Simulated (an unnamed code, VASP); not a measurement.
## Two plane-wave programs on MgSe

INCAR

```
SYSTEM = MgSe
ALGO     = Normal         ! electronic algorithm
EDIFF    = 1E-6           ! SCF threshold, eV
ENCUT    = 600            ! plane-wave cutoff, eV
GGA      = PE             ! functional
GGA_COMPAT= .FALSE.      
ISIF     = 2              ! what is computed and relaxed
ISMEAR   = 0              ! smearing method
LASPH    = .TRUE.         ! aspherical terms in the spheres
LCHARG   = .FALSE.        ! write CHGCAR
LREAL    = .FALSE.        ! projectors in reciprocal space
LWAVE    = .FALSE.        ! write WAVECAR
NBANDS   = 11             ! bands
NELM     = 120            ! most SCF steps
PREC     = Accurate       ! precision mode
SIGMA    = 0.01           ! smearing width, eV
```

The input KPOINTS:

```
k-points
0
G
  5 5 5
  0 0 0
```

The input POSCAR:

```
MgSe
1.0
   -0.0296892800      2.9540833600      2.9540833600
    2.9540833600     -0.0296892800      2.9540833600
    2.9540833600      2.9540833600     -0.0296892800
Mg Se
1 1
Direct
    0.0000000000      0.0000000000      0.0000000000
    0.2500000000      0.2500000000      0.2500000000
```

Input for the unnamed code:

```yaml
crystal:
  lattice:
    - [-0.029689280000000002, 2.95408336, 2.95408336]
    - [2.95408336, -0.029689280000000002, 2.95408336]
    - [2.95408336, 2.95408336, -0.029689280000000002]
  atoms:
    - { symbol: Mg, position: [0.0, 0.0, 0.0] }
    - { symbol: Se, position: [0.25, 0.25, 0.25] }
basis:
  ecutwfc: 557.833418042754
kpoints:
  mp_grid:
    grid: [5, 5, 5]
hamiltonian:
  xc: pbe
scf:
  occupations:
    method: fixed
output:
  stress: true
```

Alike in both runs: task single point; functional PBE; k mesh 5 × 5 × 5; no spin polarisation.

|  | VASP | unnamed code |
| --- | --- | --- |
| version | VASP 6.6.1 | unnamed code |
| potentials or method | VASP PAW PBE potentials, release 64 (Mg, Se), cutoff 600 eV | plane waves, PAW |
| occupations | gaussian, width 0.01 eV | fixed |
| valence electrons in the cell | 8 | 26 |

```tsv
	VASP	unnamed code	unnamed code less VASP
pressure (GPa)	1.4	1.4	+0.04
traceless stress, the component that is largest in VASP (GPa)	0.46	0.46	-0.003
```

VASP's potentials hold 8 valence electrons a cell and the unnamed code's 26, so a difference there can come from the potentials and not from the codes.
